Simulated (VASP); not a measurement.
# Rh (Fm-3m) in VASP: a series of runs

The runs below take Rh through relaxation of cell and atoms, single point, with PBE+D3(BJ).

Everything below comes from runs of VASP 6.6.1. Logs are shortened: lines on timing, memory, paths and dates and some standing lists are left out, and cuts for length are marked.

## Step 1: The cell of the first run

The structure is cubic, space group Fm-3m (No. 225). The conventional cell has a = 3.806 Å, b = 3.806 Å, c = 3.806 Å, α = 90.00°, β = 90.00°, γ = 90.00°. Rh (site symmetry m-3m) has 12 Rh at 2.69 Å within 3.5 Å.

## Step 2: Relaxation of cell and atoms, PBE+D3(BJ)

INCAR reads:

```
SYSTEM = Rh
ALGO = Normal
EDIFF = 1E-7
EDIFFG = -0.002
ENCUT = 500
GGA = PE
GGA_COMPAT = .False.
IBRION = 2
ISIF = 3
ISMEAR = 0
IVDW = 12
LASPH = .True.
LCHARG = .False.
LREAL = .False.
LWAVE = .False.
NELM = 120
NELMIN = 4
NSW = 100
PREC = Accurate
SIGMA = 0.1
```

KPOINTS reads:

```
k-points
0
Gamma
  18 18 18
  0 0 0
```

POSCAR reads:

```
Rh
1.0
    0.0000000000      1.9029860900      1.9029860900
    1.9029860900      0.0000000000      1.9029860900
    1.9029860900      1.9029860900      0.0000000000
Rh
1
Direct
    0.0000000000      0.0000000000      0.0000000000
```

Potentials or basis: VASP PAW PBE potentials, release 64 (Rh_pv).

The run is started by

```console
$ cat potpaw_PBE.64/Rh_pv/POTCAR > POTCAR
$ mpirun -np 1 vasp_std > vasp.out
```

OUTCAR:

```text
SYSTEM = Rh
   EDIFF = 1E-7
   EDIFFG = -0.002
   ENCUT = 500
   GGA = PE
   IBRION = 2
   ISIF = 3
   ISMEAR = 0
   IVDW = 12
   LASPH = .True.
   LREAL = .False.
   NELM = 120
   NELMIN = 4
   NSW = 100
   PREC = Accurate
 IVDW          = 12

 ion  position               nearest neighbor table
   1  0.000  0.000  0.000-

  LATTYP: Found a face centered cubic cell.
 ALAT       =     3.8059721800

  Lattice vectors:

 A1 = (   0.0000000000,   1.9029860900,   1.9029860900)
 A2 = (   1.9029860900,   0.0000000000,   1.9029860900)
 A3 = (   1.9029860900,   1.9029860900,   0.0000000000)

Analysis of symmetry for initial positions (statically):
=====================================================================
 Subroutine PRICEL returns:
 Original cell was already a primitive cell.

 Routine SETGRP: Setting up the symmetry group for a
 face centered cubic supercell.

 Subroutine GETGRP returns: Found 48 space group operations
 (whereof 48 operations were pure point group operations)
 out of a pool of 48 trial point group operations.

The static configuration has the point symmetry O_h .

Analysis of symmetry for dynamics (positions and initial velocities):
=====================================================================
 Subroutine PRICEL returns:
 Original cell was already a primitive cell.

 Routine SETGRP: Setting up the symmetry group for a
 face centered cubic supercell.

 Subroutine GETGRP returns: Found 48 space group operations
 (whereof 48 operations were pure point group operations)
 out of a pool of 48 trial point group operations.

The dynamic configuration has the point symmetry O_h .

 Subroutine INISYM returns: Found 48 space group operations
 (whereof 48 operations are pure point group operations),
 and found     1 'primitive' translations

----------------------------------------------------------------------------------------

                                     Primitive cell

  volume of cell :      13.7828

  direct lattice vectors                    reciprocal lattice vectors
     0.000000000  1.902986090  1.902986090    -0.262744958  0.262744958  0.262744958
     1.902986090  0.000000000  1.902986090     0.262744958 -0.262744958  0.262744958
     1.902986090  1.902986090  0.000000000     0.262744958  0.262744958 -0.262744958

  length of vectors
     2.691228737  2.691228737  2.691228737     0.455087616  0.455087616  0.455087616

  position of ions in fractional coordinates (direct lattice)
     0.000000000  0.000000000  0.000000000

  ion indices of the primitive-cell ions
   primitive index   ion index
                 1           1

----------------------------------------------------------------------------------------

 KPOINTS: k-points

Automatic generation of k-mesh.
 Grid dimensions read from file:
 generate k-points for:   18   18   18

 Generating k-lattice:

  Cartesian coordinates                     Fractional coordinates (reciprocal lattice)
    -0.014596942  0.014596942  0.014596942     0.055555556  0.000000000  0.000000000
     0.014596942 -0.014596942  0.014596942     0.000000000  0.055555556  0.000000000
     0.014596942  0.014596942 -0.014596942     0.000000000  0.000000000  0.055555556

  Length of vectors
     0.025282645  0.025282645  0.025282645

  Shift w.r.t. Gamma in fractional coordinates (k-lattice)
     0.000000000  0.000000000  0.000000000

 Subroutine IBZKPT returns following result:
 ===========================================

 Found    195 irreducible k-points:

 Following reciprocal coordinates:
            Coordinates               Weight
  0.000000  0.000000  0.000000      1.000000
  0.055556  0.000000  0.000000      8.000000
  0.111111  0.000000  0.000000      8.000000
  0.166667  0.000000  0.000000      8.000000
  0.222222  0.000000  0.000000      8.000000
  0.277778  0.000000  0.000000      8.000000
[... 16 lines left out ...]
 -0.277778  0.055556  0.000000     24.000000
 -0.222222  0.055556  0.000000     24.000000
 [... further k-points ...]
   k-points           NKPTS =    195   k-points in BZ     NKDIM =    195   number of bands    NBANDS=     11
   number of dos      NEDOS =    301   number of ions     NIONS =      1
   total plane-waves  NPLWV =   8000
   dimension x,y,z NGX =    20 NGY =   20 NGZ =   20
   dimension x,y,z NGXF=    40 NGYF=   40 NGZF=   40
   ions per type =               1
   NGX,Y,Z   is equivalent  to a cutoff of  12.35, 12.35, 12.35 a.u.
   NGXF,Y,Z  is equivalent  to a cutoff of  24.71, 24.71, 24.71 a.u.
 SYSTEM =  Rh
   PREC   = accura    normal or accurate (medium, high low for compatibility)
   ISTART =      0    job   : 0-new  1-cont  2-samecut
   ICHARG =      2    charge: 1-file 2-atom 10-const
   ISPIN  =      1    spin polarized calculation?
   LNONCOLLINEAR =      F non collinear calculations
   LSORBIT =      F    spin-orbit coupling
   LASPH  =      T    aspherical Exc in radial PAW
   ENCUT  =  500.0 eV  36.75 Ry    6.06 a.u.   4.91  4.91  4.91*2*pi/ulx,y,z
   NELM   =    120;   NELMIN=  4; NELMDL= -5     # of ELM steps
   EDIFF  = 0.1E-06   stopping-criterion for ELM
   LREAL  =      F    real-space projection
   EDIFFG = -.2E-02   stopping-criterion for IOM
   NSW    =    100    number of steps for IOM
   IBRION =      2    ionic relax: 0-MD 1-quasi-New 2-CG
   NFREE  =      1    steps in history (QN), initial steepest desc. (CG)
   ISIF   =      3    stress and relaxation
   ISYM   =      2    0-nonsym 1-usesym 2-fastsym
   POTIM  = 0.5000    time-step for ionic-motion
   TEBEG  =    0.0;   TEEND  =   0.0 temperature during run
   PSTRESS=    0.0 pullay stress
   NELECT =      15.0000    total number of electrons
   NUPDOWN=      -1.0000    fix difference up-down
   EMIN   =  10.00;   EMAX   =-10.00  energy-range for DOS
   EFERMI =   0.00;   METHOD = LEGACY
   ISMEAR =     0;   SIGMA  =   0.10  broadening in eV -4-tet -1-fermi 0-gaus
   EFERMI_NEDOS =   21; number of points for ismear=-14 and -15
   IALGO  =     38    algorithm
   IMIX   =      4    mixing-type and parameters
     AMIX     =   0.40;   BMIX     =  1.00
     AMIX_MAG =   1.60;   BMIX_MAG =  1.00
  volume/ion in A,a.u.               =      13.78        93.01
  Fermi-wavevector in a.u.,A,eV,Ry     =   1.683939  3.182183 38.581359  2.835650
  Thomas-Fermi vector in A             =   2.767050
   LORBIT       =      0    0 simple, 1 ext, 2 COOP (PROOUT), +10 PAW based schemes
   GGA     = PE    functional components
   LHFCALC =     F    Hartree Fock is set to
   AEXX    =    0.0000 exact exchange contribution
   IVDW    =    12    specifies the selected vdW correction
   LEPSILON=     F    determine dielectric tensor
   LRPA    =     F    only Hartree local field effects (RPA)
 conjugate gradient relaxation of ions
 non-spin polarized calculation
 Gauss-broadening in eV      SIGMA  =   0.10
  energy-cutoff  :      500.00
  volume of cell :       13.78
 maximum number of plane-waves:       361
   NGX =  9   NGY =  9   NGZ =  9

--------------------------------------- Ionic step        1  -------------------------------------------

 number of electron      15.0000007 magnetization

 Free energy of the ion-electron system (eV)
  ---------------------------------------------------
  ext. energy  EPLUGINS =         0.00000000
  ---------------------------------------------------
  free energy    TOTEN  =        -7.25735587 eV

  energy without entropy =       -7.25042833  energy(sigma->0) =       -7.25389210

------------------------ aborting loop because EDIFF is reached ----------------------------------------

 Edisp (eV)   -0.64565

 E8    (eV) :    -0.2898

  FORCE on cell =-STRESS in cart. coord.  units (eV):
  Direction    XX          YY          ZZ          XY          YZ          ZX
  --------------------------------------------------------------------------------------
  -------------------------------------------------------------------------------------
  Total      -0.22681    -0.22681    -0.22681     0.00000     0.00000     0.00000
  in kB     -26.36578   -26.36578   -26.36578     0.00000     0.00000     0.00000
  external pressure =      -26.37 kB  Pullay stress =        0.00 kB

 VOLUME and BASIS-vectors are now :
 -----------------------------------------------------------------------------
  energy-cutoff  :      500.00
  volume of cell :       13.78
      direct lattice vectors                 reciprocal lattice vectors
     0.000000000  1.902986090  1.902986090    -0.262744958  0.262744958  0.262744958
     1.902986090  0.000000000  1.902986090     0.262744958 -0.262744958  0.262744958
     1.902986090  1.902986090  0.000000000     0.262744958  0.262744958 -0.262744958
[... 40 lines left out ...]
 POSITION                                       TOTAL-FORCE (eV/Angst)
 -----------------------------------------------------------------------------------
      0.00000      0.00000      0.00000         0.000000      0.000000      0.000000
 -----------------------------------------------------------------------------------
    total drift:                                0.000000     -0.000000      0.000000

  FREE ENERGIE OF THE ION-ELECTRON SYSTEM (eV)
  ---------------------------------------------------
  free  energy   TOTEN  =        -7.8974252678 eV

  energy  without entropy=       -7.8908956418  energy(sigma->0) =       -7.89416045

--------------------------------------- Ionic step        3  -------------------------------------------

 number of electron      15.0000007 magnetization

 Free energy of the ion-electron system (eV)
  ---------------------------------------------------
  ext. energy  EPLUGINS =         0.00000000
  ---------------------------------------------------
  free energy    TOTEN  =        -7.25198148 eV

  energy without entropy =       -7.24517160  energy(sigma->0) =       -7.24857654

 E-fermi :  12.0384     XC(G=0): -14.0785

 val. band max:       12.0375580829   @ k =   0.5000   0.3889   0.0556
 cond. band min:      12.0462905191   @ k =  -0.4444   0.3333   0.1667
 fundamental gap:      0.0087324362
 Fermi energy:        12.0383995640

 k-point     1 :       0.0000    0.0000    0.0000
  band No.  band energies     occupation
      1     -34.3631      2.00000
      2     -34.3631      2.00000
      3     -34.3631      2.00000
      4       4.0234      2.00000
      5       8.9199      2.00000
      6       8.9199      2.00000
      7       8.9199      2.00000
      8      11.0284      2.00000
      9      11.0284      2.00000
     10      28.0264      0.00000
     11      32.5326      0.00000

 k-point     2 :       0.0556    0.0000    0.0000
  band No.  band energies     occupation
      1     -34.3865      2.00000
      2     -34.3662      2.00000
      3     -34.3662      2.00000
      4       4.1490      2.00000
      5       8.8636      2.00000
      6       8.9693      2.00000
      7       8.9693      2.00000
      8      11.0004      2.00000
      9      11.0004      2.00000
     10      28.2102      0.00000
     11      32.5307      0.00000
[... 295 lines left out ...]
 k-point    24 :      -0.2222    0.0556    0.0000
  band No.  band energies     occupation
      1     -34.7254      2.00000
      2     -34.4369      2.00000
      3     -34.4043      2.00000
      4       5.8599      2.00000
      5       8.5789      2.00000
      6       9.3148      2.00000
      7       9.3673      2.00000
      8      10.8331      2.00000
      9      11.5231      2.00000
     10      27.5532      0.00000
     11      29.7649      0.00000

 [... further k-points ...]

------------------------ aborting loop because EDIFF is reached ----------------------------------------

 Edisp (eV)   -0.65213

 E8    (eV) :    -0.2927

  FORCE on cell =-STRESS in cart. coord.  units (eV):
  Direction    XX          YY          ZZ          XY          YZ          ZX
  --------------------------------------------------------------------------------------
  -------------------------------------------------------------------------------------
  Total      -0.00073    -0.00073    -0.00073    -0.00000     0.00000     0.00000
  in kB      -0.08590    -0.08590    -0.08590    -0.00000     0.00000     0.00000
  external pressure =       -0.09 kB  Pullay stress =        0.00 kB

 VOLUME and BASIS-vectors are now :
 -----------------------------------------------------------------------------
  energy-cutoff  :      500.00
  volume of cell :       13.65
      direct lattice vectors                 reciprocal lattice vectors
    -0.000000000  1.896915400  1.896915400    -0.263585819  0.263585819  0.263585819
     1.896915400 -0.000000000  1.896915400     0.263585819 -0.263585819  0.263585819
     1.896915400  1.896915400  0.000000000     0.263585819  0.263585819 -0.263585819

 POSITION                                       TOTAL-FORCE (eV/Angst)
 -----------------------------------------------------------------------------------
      0.00000      0.00000      0.00000        -0.000000     -0.000000      0.000000
 -----------------------------------------------------------------------------------
    total drift:                                0.000000      0.000000      0.000000

  FREE ENERGIE OF THE ION-ELECTRON SYSTEM (eV)
  ---------------------------------------------------
  free  energy   TOTEN  =        -7.9041103148 eV

  energy  without entropy=       -7.8973004316  energy(sigma->0) =       -7.90070537

 reached required accuracy - stopping structural energy minimisation
```

Wall time 66 s (1 thread of Intel Xeon (Emerald Rapids), shared host); peak memory 0.16 GiB.

Results:

```
Free energy                           : -7.9041 eV
Relaxed volume                        : 13.65 Å³/atom
Relaxed cell                          : a = 2.683 Å, b = 2.683 Å, c = 2.683 Å, α = 60.00°, β = 60.00°, γ = 60.00°
Space group after relaxing (to 0.1 Å) : Fm-3m (No. 225)
Energy gained by relaxing             : 1.1 meV/atom
Ionic steps                           : 3
Pressure after relaxing               : 0.0 GPa
Band gap on the k mesh                : zero (an odd number of electrons rules out a gap without spin polarisation)
Dispersion energy per atom            : -0.652 eV
```

Step by step:
| step | energy change (eV) | largest force (eV/Å) | pressure (GPa) | volume (Å³) |
| --- | --- | --- | --- | --- |
| 1 | 0.0000 | 0.0000 | -2.64 | 13.78 |
| 2 | 0.0056 | 0.0000 | 6.98 | 13.34 |
| 3 | -0.0011 | 0.0000 | -0.01 | 13.65 |

Final structure:
```yaml
crystal:
  lattice:
    - [0.00000, 1.89692, 1.89692]
    - [1.89692, 0.00000, 1.89692]
    - [1.89692, 1.89692, 0.00000]
  atoms:
    - { symbol: Rh, position: [0.00000, 0.00000, 0.00000] }
```

## Step 3: Single point, PBE+D3(BJ)

This run uses another cell than the first one, of 13.65 Å³/atom.

INCAR reads:

```
  PREC = Accurate
  ENCUT = 500
  EDIFF = 1E-6
  ISMEAR = 0
  SIGMA = 0.1
  LREAL = False
  LASPH = True
  NELM = 120
  ALGO = Normal
  ISIF = 2
  LWAVE = False
  LCHARG = False
  GGA = PE
  IVDW = 12
  NBANDS = 14
  GGA_COMPAT = False
```

KPOINTS reads:

```
Automatic mesh
0
Gamma
  18 18 18
```

POSCAR reads:

```
Rh
1.0
    0.0000000000      1.8967558425      1.8967558425
    1.8967558425      0.0000000000      1.8967558425
    1.8967558425      1.8967558425      0.0000000000
Rh
1
Direct
    0.0000000000      0.0000000000      0.0000000000
```

Potentials or basis: VASP PAW PBE potentials, release 64 (Rh_pv).

The run is started by

```console
$ cat potpaw_PBE.64/Rh_pv/POTCAR > POTCAR
$ mpirun -np 1 vasp_std > vasp.out
```

Wall time 30 s (1 thread of Intel Xeon 8481C, shared host); peak memory 0.16 GiB.

The run converged. Its results:

```
Free energy                : -7.9041 eV
Pressure                   : 0.1 GPa
Band gap on the k mesh     : zero (an odd number of electrons rules out a gap without spin polarisation)
Dispersion energy per atom : -0.652 eV
```

Levels at points of the mesh, in eV from the Fermi level:
| k point | band 3 | band 4 | band 5 | band 6 | band 7 | band 8 | band 9 | band 10 | band 11 | band 12 |
| --- | --- | --- | --- | --- | --- | --- | --- | --- | --- | --- |
| (0.00, 0.00, 0.00) | -46.40 | -8.02 | -3.12 | -3.12 | -3.12 | -1.01 | -1.01 | 15.99 | 20.49 | 21.49 |
| (0.50, 0.00, 0.00) | -46.51 | -6.18 | -3.20 | -3.20 | 0.57 | 0.57 | 0.72 | 8.71 | 15.50 | 20.50 |
| (0.50, 0.50, 0.00) | -46.68 | -6.39 | -6.02 | 0.54 | 0.99 | 0.99 | 3.27 | 12.36 | 13.36 | 13.36 |
